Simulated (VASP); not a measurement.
# CdSe (I-4m2) in VASP: notebook

The runs below take CdSe through single point, with PBEsol.

Everything below comes from runs of VASP 6.6.1. Logs are shortened: lines on timing, memory, paths and dates and some standing lists are left out, and cuts for length are marked.

**1. The cell of the first run**

The structure is tetragonal, space group I-4m2 (No. 119). The conventional cell has a = 4.172 Å, b = 4.172 Å, c = 6.338 Å, α = 90.00°, β = 90.00°, γ = 90.00°. Within 3.5 Å of Cd (site symmetry -4m2) lie 4 Se at 2.62 Å. Within 3.5 Å of Se (site symmetry -4m2) lie 4 Cd at 2.62 Å.

**2. Single point, PBEsol, non-collinear spin, zero start, spin-orbit coupling**

Contents of INCAR:

```
SYSTEM = CdSe
PREC = Accurate
ENCUT = 500
EDIFF = 1E-6
ISMEAR = 0
SIGMA = 0.01
LREAL = .False.
LASPH = .True.
NELM = 200
ALGO = Normal
ISIF = 2
LWAVE = .False.
LCHARG = .False.
LNONCOLLINEAR = .True.
MAGMOM = 0 0 0 0 0 0
LORBIT = 11
LSORBIT = .True.
GGA_COMPAT = .False.
LORBMOM = .True.
GGA = PS
NBANDS = 30
```

Contents of KPOINTS:

```
Automatic mesh
0
Gamma
  8 8 8
  0 0 0
```

Contents of POSCAR:

```
CdSe
1.0
    0.0000000000      2.9498409621      3.1690168315
    2.9498409621      0.0000000000      3.1690168315
    2.9498409621      2.9498409621      0.0000000000
Cd Se
1 1
Direct
    0.0000000000      0.0000000000      0.0000000000
    0.2500000000      0.2500000000      0.2500000000
```

Potentials or basis: VASP PAW PBE potentials, release 64 (Cd, Se).

Launch:

```
cat potpaw_PBE.64/Cd/POTCAR potpaw_PBE.64/Se/POTCAR > POTCAR
mpirun -np 1 vasp_ncl > vasp.out
```

OUTCAR:

```text
SYSTEM = CdSe
   PREC = Accurate
   ENCUT = 500
   EDIFF = 1E-6
   ISMEAR = 0
   LREAL = .False.
   LASPH = .True.
   NELM = 200
   ISIF = 2
   LNONCOLLINEAR = .True.
   LORBIT = 11
   LSORBIT = .True.
   GGA = PS

 ion  position               nearest neighbor table
   1  0.000  0.000  0.000-   2 2.62   2 2.62   2 2.62   2 2.62
   2  0.250  0.250  0.250-   1 2.62   1 2.62   1 2.62   1 2.62

  LATTYP: Found a body centered tetragonal cell.
 ALAT       =     4.1717050954
 C/A-ratio  =     1.5192909177

  Lattice vectors:

 A1 = (  -2.9498409621,   0.0000000000,   3.1690168315)
 A2 = (   2.9498409621,   0.0000000000,   3.1690168315)
 A3 = (   0.0000000000,   2.9498409621,  -3.1690168315)

Analysis of symmetry for initial positions (statically):
=====================================================================
 Subroutine PRICEL returns:
 Original cell was already a primitive cell.

 Routine SETGRP: Setting up the symmetry group for a
 body centered tetragonal supercell.

 Subroutine GETGRP returns: Found  8 space group operations
 (whereof  8 operations were pure point group operations)
 out of a pool of 16 trial point group operations.

The static configuration has the point symmetry D_2d.

Analysis of symmetry for dynamics (positions and initial velocities):
=====================================================================
 Subroutine PRICEL returns:
 Original cell was already a primitive cell.

 Routine SETGRP: Setting up the symmetry group for a
 body centered tetragonal supercell.

 Subroutine GETGRP returns: Found  8 space group operations
 (whereof  8 operations were pure point group operations)
 out of a pool of 16 trial point group operations.

The dynamic configuration has the point symmetry D_2d.

Analysis of structural, dynamic, and magnetic symmetry:
=====================================================================
 Subroutine PRICEL returns:
 Original cell was already a primitive cell.

 Routine SETGRP: Setting up the symmetry group for a
 body centered tetragonal supercell.

 Subroutine GETGRP returns: Found  8 space group operations
 (whereof  8 operations were pure point group operations)
 out of a pool of 16 trial point group operations.

The overall configuration has the point symmetry D_2d.

 Subroutine INISYM returns: Found  8 space group operations
 (whereof  8 operations are pure point group operations),
 and found     1 'primitive' translations

----------------------------------------------------------------------------------------

                                     Primitive cell

  volume of cell :      55.1508

  direct lattice vectors                    reciprocal lattice vectors
     0.000000000  2.949840962  3.169016832    -0.169500663  0.169500663  0.157777641
     2.949840962  0.000000000  3.169016832     0.169500663 -0.169500663  0.157777641
     2.949840962  2.949840962  0.000000000     0.169500663  0.169500663 -0.157777641

  length of vectors
     4.329460634  4.329460634  4.171705095     0.286975145  0.286975145  0.286975145

  position of ions in fractional coordinates (direct lattice)
     0.000000000  0.000000000  0.000000000
     0.250000000  0.250000000  0.250000000

  ion indices of the primitive-cell ions
   primitive index   ion index
                 1           1
                 2           2

----------------------------------------------------------------------------------------

 KPOINTS: Automatic mesh

Automatic generation of k-mesh.
 Grid dimensions read from file:
 generate k-points for:    8    8    8

 Generating k-lattice:

  Cartesian coordinates                     Fractional coordinates (reciprocal lattice)
    -0.021187583  0.021187583  0.019722205     0.125000000  0.000000000  0.000000000
     0.021187583 -0.021187583  0.019722205     0.000000000  0.125000000  0.000000000
     0.021187583  0.021187583 -0.019722205    -0.000000000 -0.000000000  0.125000000

  Length of vectors
     0.035871893  0.035871893  0.035871893

  Shift w.r.t. Gamma in fractional coordinates (k-lattice)
     0.000000000  0.000000000  0.000000000

 Subroutine IBZKPT returns following result:
 ===========================================

 Found     87 irreducible k-points:

 Following reciprocal coordinates:
            Coordinates               Weight
  0.000000  0.000000  0.000000      1.000000
  0.125000  0.000000  0.000000      4.000000
 -0.125000  0.000000  0.000000      4.000000
  0.250000  0.000000  0.000000      4.000000
 -0.250000  0.000000  0.000000      4.000000
  0.375000  0.000000  0.000000      4.000000
[... 43 lines left out ...]
   ISIF   =      2    stress and relaxation
   ISYM   =      2    0-nonsym 1-usesym 2-fastsym
   POTIM  = 0.5000    time-step for ionic-motion
   TEBEG  =    0.0;   TEEND  =   0.0 temperature during run
   PSTRESS=    0.0 pullay stress
   NELECT =      18.0000    total number of electrons
   NUPDOWN=      -1.0000    fix difference up-down
   EMIN   =  10.00;   EMAX   =-10.00  energy-range for DOS
   EFERMI =   0.00;   METHOD = LEGACY
   ISMEAR =     0;   SIGMA  =   0.01  broadening in eV -4-tet -1-fermi 0-gaus
   EFERMI_NEDOS =   21; number of points for ismear=-14 and -15
   IALGO  =     38    algorithm
   IMIX   =      4    mixing-type and parameters
     AMIX     =   0.40;   BMIX     =  1.00
     AMIX_MAG =   1.60;   BMIX_MAG =  1.00
  volume/ion in A,a.u.               =      27.58       186.09
  Fermi-wavevector in a.u.,A,eV,Ry     =   1.127150  2.130005 17.285757  1.270467
  Thomas-Fermi vector in A             =   2.263835
   LORBIT       =     11    0 simple, 1 ext, 2 COOP (PROOUT), +10 PAW based schemes
   GGA     = PS    functional components
   LHFCALC =     F    Hartree Fock is set to
   AEXX    =    0.0000 exact exchange contribution
   IVDW    =     0    specifies the selected vdW correction
   LEPSILON=     F    determine dielectric tensor
   LRPA    =     F    only Hartree local field effects (RPA)
 Gauss-broadening in eV      SIGMA  =   0.01
  energy-cutoff  :      500.00
  volume of cell :       55.15
 maximum number of plane-waves:      2840
   NGX = 15   NGY = 15   NGZ = 15

 number of electron      18.0000000 magnetization       0.0000000      0.0000000      0.0000000

 number of electron      18.0000000 magnetization      -0.0000000      0.0000000      0.0000000

 number of electron      18.0000000 magnetization       0.0000000     -0.0000000     -0.0000000

 Free energy of the ion-electron system (eV)
  ---------------------------------------------------
  ext. energy  EPLUGINS =         0.00000000
  ---------------------------------------------------
  free energy    TOTEN  =        -6.20972670 eV

  energy without entropy =       -6.20972670  energy(sigma->0) =       -6.20972670

 E-fermi :   1.2854     XC(G=0):  -9.1952

 val. band max:        1.1690173100   @ k =   0.0000   0.0000   0.0000
 cond. band min:       1.4737618470   @ k =   0.0000   0.0000   0.0000
 fundamental gap:      0.3047445370
 Fermi energy:         1.2854468906

 k-point     1 :       0.0000    0.0000    0.0000
  band No.  band energies     occupation
      1     -11.7583      1.00000
      2     -11.7583      1.00000
      3      -7.2929      1.00000
      4      -7.2929      1.00000
      5      -7.2772      1.00000
      6      -7.2772      1.00000
[... 781 lines left out ...]
     29      13.3766      0.00000
     30      13.3889      0.00000

 [... further k-points ...]

------------------------ aborting loop because EDIFF is reached ----------------------------------------

  FORCE on cell =-STRESS in cart. coord.  units (eV):
  Direction    XX          YY          ZZ          XY          YZ          ZX
  --------------------------------------------------------------------------------------
  -------------------------------------------------------------------------------------
  Total        0.5977662      0.5977662      0.1233339      0.0000000      0.0000000      0.0000000
  in kB       17.3656159     17.3656159      3.5829535      0.0000000      0.0000000      0.0000000
  external PRESSURE =      12.7713951 kB  Pullay stress =       0.0000000 kB

 VOLUME and BASIS-vectors are now :
 -----------------------------------------------------------------------------
  energy-cutoff  :      500.00
  volume of cell :       55.15
      direct lattice vectors                 reciprocal lattice vectors
     0.000000000  2.949840962  3.169016832    -0.169500663  0.169500663  0.157777641
     2.949840962  0.000000000  3.169016832     0.169500663 -0.169500663  0.157777641
     2.949840962  2.949840962  0.000000000     0.169500663  0.169500663 -0.157777641

 POSITION                                       TOTAL-FORCE (eV/Angst)
 -----------------------------------------------------------------------------------
      0.00000      0.00000      0.00000        -0.000000     -0.000000     -0.000000
      1.47492      1.47492      1.58451         0.000000      0.000000      0.000000
 -----------------------------------------------------------------------------------
    total drift:                               -0.000001     -0.000001     -0.000005

  FREE ENERGIE OF THE ION-ELECTRON SYSTEM (eV)
  ---------------------------------------------------
  free  energy   TOTEN  =        -6.2097266964 eV

  energy  without entropy=       -6.2097266964  energy(sigma->0) =       -6.20972670

 orbital moment (x)

 # of ion     p       d       tot
 ----------------------------------------
  1         0.000   0.000   0.000
  2         0.000  -0.000   0.000
 ----------------------------------------
            0.000   0.000   0.000

 orbital moment (y)

 # of ion     p       d       tot
 ----------------------------------------
  1        -0.000  -0.000  -0.000
  2         0.000   0.000   0.000
 ----------------------------------------
           -0.000  -0.000  -0.000

 orbital moment (z)

 # of ion     p       d       tot
 ----------------------------------------
  1         0.000   0.000   0.000
  2         0.000   0.000   0.000
 ----------------------------------------
            0.000   0.000   0.000

 Spin-Orbit-Coupling matrix elements

 Ion:    1  E_soc:     -0.0592098
 l=   1
     0.0000000    -0.0028635    -0.0028225
    -0.0028635     0.0000000    -0.0028635
    -0.0028225    -0.0028635     0.0000000
 l=   2
     0.0000000    -0.0014236     0.0000000    -0.0014236    -0.0055946
    -0.0014236     0.0000000    -0.0041978    -0.0014257    -0.0013961
     0.0000000    -0.0041978     0.0000000    -0.0041978     0.0000000
    -0.0014236    -0.0014257    -0.0041978     0.0000000    -0.0013961
    -0.0055946    -0.0013961     0.0000000    -0.0013961     0.0000000
 l=   3
     0.0000000     0.0000000     0.0000000     0.0000000     0.0000000     0.0000000     0.0000000
     0.0000000     0.0000000     0.0000000     0.0000000     0.0000000     0.0000000     0.0000000
     0.0000000     0.0000000     0.0000000     0.0000000     0.0000000     0.0000000     0.0000000
     0.0000000     0.0000000     0.0000000     0.0000000     0.0000000     0.0000000     0.0000000
     0.0000000     0.0000000     0.0000000     0.0000000     0.0000000     0.0000000     0.0000000
     0.0000000     0.0000000     0.0000000     0.0000000     0.0000000     0.0000000     0.0000000
     0.0000000     0.0000000     0.0000000     0.0000000     0.0000000     0.0000000     0.0000000

 Ion:    2  E_soc:     -0.0400057
 l=   1
     0.0000000    -0.0066208    -0.0067374
    -0.0066208     0.0000000    -0.0066208
    -0.0067374    -0.0066208     0.0000000
 l=   2
     0.0000000    -0.0000036     0.0000000    -0.0000036    -0.0000043
    -0.0000036     0.0000000    -0.0000033    -0.0000038    -0.0000010
     0.0000000    -0.0000033     0.0000000    -0.0000033     0.0000000
    -0.0000036    -0.0000038    -0.0000033     0.0000000    -0.0000010
    -0.0000043    -0.0000010     0.0000000    -0.0000010     0.0000000
 l=   3
     0.0000000     0.0000000     0.0000000     0.0000000     0.0000000     0.0000000     0.0000000
     0.0000000     0.0000000     0.0000000     0.0000000     0.0000000     0.0000000     0.0000000
     0.0000000     0.0000000     0.0000000     0.0000000     0.0000000     0.0000000     0.0000000
     0.0000000     0.0000000     0.0000000     0.0000000     0.0000000     0.0000000     0.0000000
     0.0000000     0.0000000     0.0000000     0.0000000     0.0000000     0.0000000     0.0000000
     0.0000000     0.0000000     0.0000000     0.0000000     0.0000000     0.0000000     0.0000000
     0.0000000     0.0000000     0.0000000     0.0000000     0.0000000     0.0000000     0.0000000

 total charge

# of ion       s       p       d       tot
------------------------------------------
    1        0.452   0.328   9.550  10.330
    2        1.445   2.385   0.024   3.855
--------------------------------------------------
tot          1.897   2.713   9.574  14.185

 magnetization (x)

# of ion       s       p       d       tot
------------------------------------------
    1        0.000   0.000  -0.000   0.000
    2        0.000   0.000  -0.000   0.000
--------------------------------------------------
tot          0.000   0.000  -0.000   0.000

 magnetization (y)

# of ion       s       p       d       tot
------------------------------------------
    1        0.000  -0.000   0.000  -0.000
    2        0.000  -0.000   0.000  -0.000
--------------------------------------------------
tot          0.000  -0.000   0.000  -0.000

 magnetization (z)

# of ion       s       p       d       tot
------------------------------------------
    1       -0.000  -0.000   0.000  -0.000
    2       -0.000   0.000  -0.000   0.000
--------------------------------------------------
tot         -0.000   0.000   0.000  -0.000
```

It took 7.4 min on 1 thread of Oxide Virtual Turin-like, shared host; peak memory 0.39 GiB.

Results:

```
Free energy                                           : -6.2097 eV
Pressure                                              : 1.3 GPa
Net moment                                            : 0.00 μB per cell
Valence electrons inside the program's atomic spheres : Cd 10.33; Se 3.85
```

Stress tensor (GPa, compression positive):
```
1.74 0.00 0.00
0.00 1.74 0.00
0.00 0.00 0.36
```

Moments on the atoms (μB; x, y, z):
```
Cd  0.00 0.00 0.00
Se  0.00 0.00 0.00
```

Caveat: the PAW data sets were made with another functional, which shifts forces and pressure a little.

**3. Single point, PBEsol, non-collinear spin, zero start, spin-orbit coupling**

Contents of INCAR:

```
ALGO     = Normal         # electronic algorithm
EDIFF    = 1E-6           # SCF threshold, eV
ENCUT    = 500            # plane-wave cutoff, eV
GGA      = PS             # functional
GGA_COMPAT= F            
ISIF     = 2              # what is computed and relaxed
ISMEAR   = 0              # smearing method
LASPH    = T              # aspherical terms in the spheres
LCHARG   = T              # write CHGCAR
LORBIT   = 11             # projections on sites
LORBMOM  = T            
LREAL    = F              # projectors in reciprocal space
LSORBIT  = T              # spin-orbit coupling
LVHAR    = T            
LWAVE    = F              # write WAVECAR
MAGMOM   = 0 0 0 0 0 0    # initial moments
NBANDS   = 30             # bands
NELM     = 200            # most SCF steps
PREC     = Accurate       # precision mode
SIGMA    = 0.01           # smearing width, eV
```

Contents of KPOINTS:

```
k-points
0
Gamma
  8 8 8
```

POSCAR is that of step 2.

Potentials or basis: VASP PAW PBE potentials, release 64 (Cd, Se).

Launch:

```
cat potpaw_PBE.64/Cd/POTCAR potpaw_PBE.64/Se/POTCAR > POTCAR
mpirun -np 1 vasp_ncl > vasp.out
```

Run time: 6.3 min. Hardware: 1 thread of Oxide Virtual Turin-like, shared host; peak memory 0.39 GiB.

It converged, with:

```yaml
Free_energy: -6.2097 eV
Pressure: 1.3 GPa
Net_moment: 0.00 μB per cell
Valence_electrons_inside_the_program's_atomic_spheres: Cd 10.33; Se 3.85
```

Stress tensor (GPa, compression positive):
```
1.74 0.00 0.00
0.00 1.74 0.00
0.00 0.00 0.36
```

Moments on the atoms (μB; x, y, z):
```
Cd  0.00 0.00 0.00
Se  0.00 0.00 0.00
```

Caveat: the PAW data sets were made with another functional, which shifts forces and pressure a little.
